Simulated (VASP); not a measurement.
# Au in VASP: relaxation of the atoms with PBE

Aim: the relaxation of the atoms of Au with PBE.

Everything below comes from runs of VASP 6.6.1. Logs are shortened: lines on timing, memory, paths and dates and some standing lists are left out, and cuts for length are marked.

## (1) The cell of the first run

The cell holds a slab with vacuum, 13 atoms: a = 2.940 Å, b = 7.202 Å, c = 25.185 Å, α = 90.00°, β = 90.00°, γ = 90.00°.

## (2) Relaxation of the atoms, PBE

Contents of INCAR:

```
SYSTEM = Au
ALGO     = Normal         ! electronic algorithm
DIPOL    = 0.5 0.5 0.500
EDIFF    = 1E-6           ! SCF threshold, eV
EDIFFG   = -0.02          ! ionic threshold
ENCUT    = 520            ! plane-wave cutoff, eV
GGA      = PE             ! functional
IBRION   = 2              ! ionic algorithm
IDIPOL   = 3            
ISIF     = 2              ! what is computed and relaxed
ISMEAR   = 0              ! smearing method
LASPH    = .True.         ! aspherical terms in the spheres
LCHARG   = .False.        ! write CHGCAR
LDIPOL   = .True.       
LREAL    = .False.        ! projectors in reciprocal space
LUSENCCL = .False.      
LWAVE    = .False.        ! write WAVECAR
NELM     = 80             ! most SCF steps
NSW      = 80             ! ionic steps
PREC     = Accurate       ! precision mode
SIGMA    = 0.1            ! smearing width, eV
```

Contents of KPOINTS:

```
k-points
0
Gamma
  12 5 1
  0 0 0
```

Contents of POSCAR:

```
Au
1.0
    2.9402155840      0.0000000000      0.0000000000
    0.0000000000      7.2020279146      0.0000000000
    0.0000000000      0.0000000000     25.1852055535
Au
13
Direct
    0.5000000000      0.6666666667      0.2977938768
    0.0000000000      0.3333333333      0.3314948973
    0.5000000000      0.0000000000      0.3651959179
    0.0000000000      0.6666666667      0.3988969384
    0.5000000000      0.3333333333      0.4325979589
    0.0000000000      0.0000000000      0.4662989795
    0.5000000000      0.6666666667      0.5000000000
    0.0000000000      0.3333333333      0.5337010205
    0.5000000000      0.0000000000      0.5674020411
    0.0000000000      0.6666666667      0.6011030616
    0.5000000000      0.3333333333      0.6348040821
    0.0000000000      0.0000000000      0.6685051027
    0.5000000000      0.6666666667      0.7022061232
```

Potentials or basis: VASP PAW PBE potentials, release 64 (Au).

Started as:

```bash
$ cat potpaw_PBE.64/Au/POTCAR > POTCAR
$ mpirun -np 1 vasp_std > vasp.out
```

OUTCAR:

```text
SYSTEM = Au
   EDIFF = 1E-6
   EDIFFG = -0.02
   ENCUT = 520
   GGA = PE
   IBRION = 2
   ISIF = 2
   ISMEAR = 0
   LASPH = .True.
   LREAL = .False.
   NELM = 80
   NSW = 80
   PREC = Accurate

 ion  position               nearest neighbor table
   1  0.500  0.667  0.298-   4 2.94   4 2.94   2 2.94   2 2.94   3 2.94
   2  0.000  0.333  0.331-   5 2.94   5 2.94   1 2.94   1 2.94   3 2.94   3 2.94   4 2.94
   3  0.500  0.000  0.365-   5 2.94   4 2.94   4 2.94   6 2.94   6 2.94   2 2.94   2 2.94   1 2.94

   4  0.000  0.667  0.399-   3 2.94   3 2.94   7 2.94   1 2.94   1 2.94   7 2.94   5 2.94   5 2.94
                             6 2.94   2 2.94
   5  0.500  0.333  0.433-   3 2.94   2 2.94   8 2.94   2 2.94   8 2.94   4 2.94   4 2.94   6 2.94
                             6 2.94   7 2.94
   6  0.000  0.000  0.466-   8 2.94   7 2.94   7 2.94   9 2.94   3 2.94   3 2.94   9 2.94   5 2.94
                             5 2.94   4 2.94
   7  0.500  0.667  0.500-   6 2.94   6 2.94  10 2.94   4 2.94   4 2.94  10 2.94   8 2.94   8 2.94
                             9 2.94   5 2.94
   8  0.000  0.333  0.534-   6 2.94   5 2.94  11 2.94   5 2.94  11 2.94   7 2.94   7 2.94   9 2.94
                             9 2.94  10 2.94
   9  0.500  0.000  0.567-  11 2.94  10 2.94  10 2.94  12 2.94   6 2.94   6 2.94  12 2.94   8 2.94
                             8 2.94   7 2.94
  10  0.000  0.667  0.601-   9 2.94   9 2.94  13 2.94   7 2.94   7 2.94  13 2.94  11 2.94  11 2.94
                            12 2.94   8 2.94
  11  0.500  0.333  0.635-   9 2.94   8 2.94   8 2.94  10 2.94  10 2.94  12 2.94  12 2.94  13 2.94

  12  0.000  0.000  0.669-  13 2.94  13 2.94   9 2.94   9 2.94  11 2.94  11 2.94  10 2.94
  13  0.500  0.667  0.702-  12 2.94  12 2.94  10 2.94  10 2.94  11 2.94

  LATTYP: Found a simple orthorhombic cell.
 ALAT       =     2.9402155840
 B/A-ratio  =     2.4494897428
 C/A-ratio  =     8.5657683370

  Lattice vectors:

 A1 = (   2.9402155840,   0.0000000000,   0.0000000000)
 A2 = (   0.0000000000,   7.2020279146,   0.0000000000)
 A3 = (   0.0000000000,   0.0000000000,  25.1852055535)

Analysis of symmetry for initial positions (statically):
=====================================================================
 Subroutine PRICEL returns:
 Original cell was already a primitive cell.

 Routine SETGRP: Setting up the symmetry group for a
 simple orthorhombic supercell.

 Subroutine GETGRP returns: Found  4 space group operations
 (whereof  2 operations were pure point group operations)
 out of a pool of  8 trial point group operations.

The static configuration has the point symmetry C_1h.
 The point group associated with its full space group is C_2h.

Analysis of symmetry for dynamics (positions and initial velocities):
=====================================================================
 Subroutine PRICEL returns:
 Original cell was already a primitive cell.

 Routine SETGRP: Setting up the symmetry group for a
 simple orthorhombic supercell.

 Subroutine GETGRP returns: Found  4 space group operations
 (whereof  2 operations were pure point group operations)
 out of a pool of  8 trial point group operations.

The dynamic configuration has the point symmetry C_1h.
 The point group associated with its full space group is C_2h.

 Subroutine INISYM returns: Found  4 space group operations
 (whereof  2 operations are pure point group operations),
 and found     1 'primitive' translations

----------------------------------------------------------------------------------------

                                     Primitive cell

  volume of cell :     533.3097

  direct lattice vectors                    reciprocal lattice vectors
     2.940215584  0.000000000  0.000000000     0.340111115  0.000000000  0.000000000
     0.000000000  7.202027915  0.000000000     0.000000000  0.138849781  0.000000000
     0.000000000  0.000000000 25.185205554     0.000000000  0.000000000  0.039705850

  length of vectors
     2.940215584  7.202027915 25.185205554     0.340111115  0.138849781  0.039705850

  position of ions in fractional coordinates (direct lattice)
     0.500000000  0.666666667  0.297793877
     0.000000000  0.333333333  0.331494897
     0.500000000  0.000000000  0.365195918
     0.000000000  0.666666667  0.398896938
     0.500000000  0.333333333  0.432597959
     0.000000000  0.000000000  0.466298980
     0.500000000  0.666666667  0.500000000
     0.000000000  0.333333333  0.533701020
     0.500000000  0.000000000  0.567402041
     0.000000000  0.666666667  0.601103062
     0.500000000  0.333333333  0.634804082
     0.000000000  0.000000000  0.668505103
     0.500000000  0.666666667  0.702206123

  ion indices of the primitive-cell ions
   primitive index   ion index
                 1           1
                 2           2
                 3           3
                 4           4
                 5           5
                 6           6
                 7           7
                 8           8
                 9           9
                10          10
                11          11
                12          12
                13          13

----------------------------------------------------------------------------------------

 KPOINTS: k-points

Automatic generation of k-mesh.
 Grid dimensions read from file:
 generate k-points for:   12    5    1

 Generating k-lattice:

  Cartesian coordinates                     Fractional coordinates (reciprocal lattice)
     0.028342593  0.000000000  0.000000000     0.083333333  0.000000000  0.000000000
     0.000000000  0.027769956  0.000000000     0.000000000  0.200000000  0.000000000
     0.000000000  0.000000000  0.039705850     0.000000000  0.000000000  1.000000000

  Length of vectors
     0.028342593  0.027769956  0.039705850

  Shift w.r.t. Gamma in fractional coordinates (k-lattice)
     0.000000000  0.000000000  0.000000000

 Subroutine IBZKPT returns following result:
 ===========================================

 Found     21 irreducible k-points:

 Following reciprocal coordinates:
            Coordinates               Weight
  0.000000  0.000000  0.000000      1.000000
  0.083333  0.000000  0.000000      2.000000
  0.166667  0.000000  0.000000      2.000000
  0.250000  0.000000  0.000000      2.000000
  0.333333  0.000000  0.000000      2.000000
  0.416667  0.000000  0.000000      2.000000
[... 13 lines left out ...]
  0.416667  0.400000  0.000000      4.000000
  0.500000  0.400000  0.000000      2.000000
   k-points           NKPTS =     21   k-points in BZ     NKDIM =     21   number of bands    NBANDS=     85
   number of dos      NEDOS =    301   number of ions     NIONS =     13
   total plane-waves  NPLWV = 248832
   dimension x,y,z NGX =    24 NGY =   54 NGZ =  192
   dimension x,y,z NGXF=    48 NGYF=  108 NGZF=  384
   ions per type =              13
   NGX,Y,Z   is equivalent  to a cutoff of  13.57, 12.46, 12.67 a.u.
   NGXF,Y,Z  is equivalent  to a cutoff of  27.14, 24.93, 25.35 a.u.
 SYSTEM =  Au
   PREC   = accura    normal or accurate (medium, high low for compatibility)
   ISTART =      0    job   : 0-new  1-cont  2-samecut
   ICHARG =      2    charge: 1-file 2-atom 10-const
   ISPIN  =      1    spin polarized calculation?
   LNONCOLLINEAR =      F non collinear calculations
   LSORBIT =      F    spin-orbit coupling
   LASPH  =      T    aspherical Exc in radial PAW
   ENCUT  =  520.0 eV  38.22 Ry    6.18 a.u.   5.47 13.39 46.83*2*pi/ulx,y,z
   NELM   =     80;   NELMIN=  2; NELMDL= -5     # of ELM steps
   EDIFF  = 0.1E-05   stopping-criterion for ELM
   LREAL  =      F    real-space projection
   EDIFFG = -.2E-01   stopping-criterion for IOM
   NSW    =     80    number of steps for IOM
   IBRION =      2    ionic relax: 0-MD 1-quasi-New 2-CG
   NFREE  =      1    steps in history (QN), initial steepest desc. (CG)
   ISIF   =      2    stress and relaxation
   ISYM   =      2    0-nonsym 1-usesym 2-fastsym
   POTIM  = 0.5000    time-step for ionic-motion
   TEBEG  =    0.0;   TEEND  =   0.0 temperature during run
   PSTRESS=    0.0 pullay stress
   NELECT =     143.0000    total number of electrons
   NUPDOWN=      -1.0000    fix difference up-down
   EMIN   =  10.00;   EMAX   =-10.00  energy-range for DOS
   EFERMI =   0.00;   METHOD = LEGACY
   ISMEAR =     0;   SIGMA  =   0.10  broadening in eV -4-tet -1-fermi 0-gaus
   EFERMI_NEDOS =   21; number of points for ismear=-14 and -15
   IALGO  =     38    algorithm
   IMIX   =      4    mixing-type and parameters
     AMIX     =   0.40;   BMIX     =  1.00
     AMIX_MAG =   1.60;   BMIX_MAG =  1.00
  volume/ion in A,a.u.               =      41.02       276.84
  Fermi-wavevector in a.u.,A,eV,Ry     =   1.055667  1.994922 15.162784  1.114433
  Thomas-Fermi vector in A             =   2.190874
   LORBIT       =      0    0 simple, 1 ext, 2 COOP (PROOUT), +10 PAW based schemes
   GGA     = PE    functional components
   LHFCALC =     F    Hartree Fock is set to
   AEXX    =    0.0000 exact exchange contribution
   IVDW    =     0    specifies the selected vdW correction
   LEPSILON=     F    determine dielectric tensor
   LRPA    =     F    only Hartree local field effects (RPA)
 conjugate gradient relaxation of ions
 non-spin polarized calculation
 Gauss-broadening in eV      SIGMA  =   0.10
  energy-cutoff  :      520.00
  volume of cell :      533.31
 maximum number of plane-waves:     14465
 NGX is ok and might be reduce to    24

--------------------------------------- Ionic step        1  -------------------------------------------

 number of electron     143.0000002 magnetization

 Free energy of the ion-electron system (eV)
  ---------------------------------------------------
  ext. energy  EPLUGINS =         0.00000000
  ---------------------------------------------------
  free energy    TOTEN  =       -39.50581134 eV

  energy without entropy =      -39.48254996  energy(sigma->0) =      -39.49418065

------------------------ aborting loop because EDIFF is reached ----------------------------------------

  FORCE on cell =-STRESS in cart. coord.  units (eV):
  Direction    XX          YY          ZZ          XY          YZ          ZX
  --------------------------------------------------------------------------------------
  -------------------------------------------------------------------------------------
  Total       -7.1298712     -6.2269342     -2.1807659      0.0000000      0.5092195      0.0000000
  in kB      -21.4196707    -18.7070534     -6.5514910      0.0000000      1.5298053      0.0000000
  external PRESSURE =     -15.5594050 kB  Pullay stress =       0.0000000 kB
[... 122 lines left out ...]
  FREE ENERGIE OF THE ION-ELECTRON SYSTEM (eV)
  ---------------------------------------------------
  free  energy   TOTEN  =       -39.6252400709 eV

  energy  without entropy=      -39.6036700047  energy(sigma->0) =      -39.61445504

[... ionic steps 4 to 26 ...]

--------------------------------------- Ionic step       27  -------------------------------------------

 number of electron     142.9999989 magnetization

------------------------ aborting loop because EDIFF is reached ----------------------------------------
[... 89 lines left out ...]
--------------------------------------- Ionic step       29  -------------------------------------------

 number of electron     142.9999987 magnetization

 dipolmoment           0.000000      0.000000      0.000000 electrons x Angstroem

 Free energy of the ion-electron system (eV)
  ---------------------------------------------------
  ext. energy  EPLUGINS =         0.00000000
  ---------------------------------------------------
  free energy    TOTEN  =       -39.70521200 eV

  energy without entropy =      -39.68622332  energy(sigma->0) =      -39.69571766

 E-fermi :   0.8416     XC(G=0):  -6.1022

 val. band max:        0.8009146738   @ k =   0.0833   0.0000   0.0000
 cond. band min:       0.8441163842   @ k =   0.3333   0.0000   0.0000
 fundamental gap:      0.0432017104
 Fermi energy:         0.8415753755

 k-point     1 :       0.0000    0.0000    0.0000
  band No.  band energies     occupation
      1      -8.0017      2.00000
      2      -7.0899      2.00000
      3      -6.1105      2.00000
      4      -5.8696      2.00000
      5      -5.5746      2.00000
      6      -5.4908      2.00000
[... 1795 lines left out ...]
     82       5.4959      0.00000
     83       5.9066      0.00000
 [bands above 83 left out]

------------------------ aborting loop because EDIFF is reached ----------------------------------------

 vacuum level on the upper side and lower side of the slab       (xc-potential included)        -0.043        -0.043

  FORCE on cell =-STRESS in cart. coord.  units (eV):
  Direction    XX          YY          ZZ          XY          YZ          ZX
  --------------------------------------------------------------------------------------
  -------------------------------------------------------------------------------------
  Total       -5.4563395     -3.6290895     -0.3826203      0.0000000      0.0415749      0.0000000
  in kB      -16.3920208    -10.9025676     -1.1494740      0.0000000      0.1248998      0.0000000
  external PRESSURE =      -9.4813541 kB  Pullay stress =       0.0000000 kB
[... 28 lines left out ...]
  FREE ENERGIE OF THE ION-ELECTRON SYSTEM (eV)
  ---------------------------------------------------
  free  energy   TOTEN  =       -39.7052119956 eV

  energy  without entropy=      -39.6862233156  energy(sigma->0) =      -39.69571766

 reached required accuracy - stopping structural energy minimisation

 vacuum level on the upper side and lower side of the slab         5.896         5.896
```

It took 64 min on 1 × NVIDIA H100 80GB with 1 thread of AMD EPYC 7R13 (Zen 3), shared host; peak memory 1.8 GiB.

What came out:

| Quantity | Value |
| --- | --- |
| Free energy | -39.7052 eV |
| Energy gained by relaxing | 15.3 meV/atom |
| Ionic steps | 29 |
| Largest force after relaxing | 0.018 eV/Å |
| Band gap on the k mesh | zero (an odd number of electrons rules out a gap without spin polarisation) |

Forces on the atoms (eV/Å):
```
Au   0.000  0.005  0.009
Au   0.000  0.005  0.015
Au   0.000 -0.007 -0.006
Au   0.000 -0.014  0.003
Au   0.000 -0.011  0.014
Au   0.000  0.005 -0.014
Au   0.000  0.000  0.000
Au   0.000 -0.005  0.014
Au   0.000  0.011 -0.014
Au   0.000  0.014 -0.003
Au   0.000  0.007  0.006
Au   0.000 -0.005 -0.015
Au   0.000 -0.005 -0.009
```

The path:
```
step  energy change (eV)  largest force (eV/Å)  pressure (GPa)
   1              0.0000                0.5085           -1.56
   2             -0.0435                0.4310           -1.52
   3             -0.1194                0.2949           -1.31
   4             -0.1262                0.4110           -1.19
   5             -0.1645                0.2312           -1.13
   6             -0.1726                0.1699           -1.06
   7             -0.1830                0.1193           -1.05
   8             -0.1874                0.0985           -1.02
   9             -0.1875                0.1107           -1.01
  10             -0.1914                0.0527           -0.99
  11             -0.1917                0.0541           -0.98
  12             -0.1931                0.0386           -0.97
  13             -0.1932                0.0434           -0.96
  14             -0.1942                0.0277           -0.95
  15             -0.1946                0.0353           -0.93
  16             -0.1947                0.0421           -0.93
  17             -0.1953                0.0312           -0.93
  18             -0.1953                0.0358           -0.93
  19             -0.1958                0.0253           -0.93
  20             -0.1963                0.0320           -0.95
  21             -0.1965                0.0319           -0.95
  22             -0.1971                0.0349           -0.95
  23             -0.1974                0.0619           -0.96
  24             -0.1978                0.0541           -0.96
  25             -0.1986                0.0397           -0.96
  26             -0.1988                0.0373           -0.96
  27             -0.1990                0.0362           -0.96
  28             -0.1990                0.0354           -0.96
  29             -0.1994                0.0178           -0.95
```

Final structure:
```xyz
13
Lattice="2.9402 0.0000 0.0000 0.0000 7.2020 0.0000 0.0000 0.0000 25.1852" Properties=species:S:1:pos:R:3 pbc="T T T"
Au    1.4701    4.5836    7.7202
Au    0.0000    2.2293    8.2737
Au    1.4701    7.1486    9.0550
Au    0.0000    4.8616   10.1314
Au    1.4701    2.3810   10.8568
Au    0.0000    0.0289   11.7628
Au    1.4701    4.8014   12.5926
Au    0.0000    2.3718   13.4224
Au    1.4701    0.0196   14.3284
Au    0.0000    4.7411   15.0538
Au    1.4701    2.4542   16.1302
Au    0.0000    0.1714   16.9115
Au    1.4701    5.0191   17.4650
```

Levels at points of the mesh, in eV from the Fermi level:
| k point | band 68 | band 69 | band 70 | band 71 | band 72 | band 73 | band 74 | band 75 | band 76 | band 77 |
| --- | --- | --- | --- | --- | --- | --- | --- | --- | --- | --- |
| (0.00, 0.00, 0.00) | -1.73 | -1.66 | -1.45 | -1.43 | -1.33 | -1.25 | -0.70 | -0.30 | 0.17 | 0.76 |
| (0.50, 0.00, 0.00) | 0.32 | 0.35 | 1.12 | 1.32 | 1.69 | 1.76 | 2.16 | 2.34 | 2.70 | 2.77 |

Caveat: spin-orbit coupling is left out, which moves the levels of the heavy elements.

The gap in the log of VASP goes by the Fermi energy; the results here count the filled bands.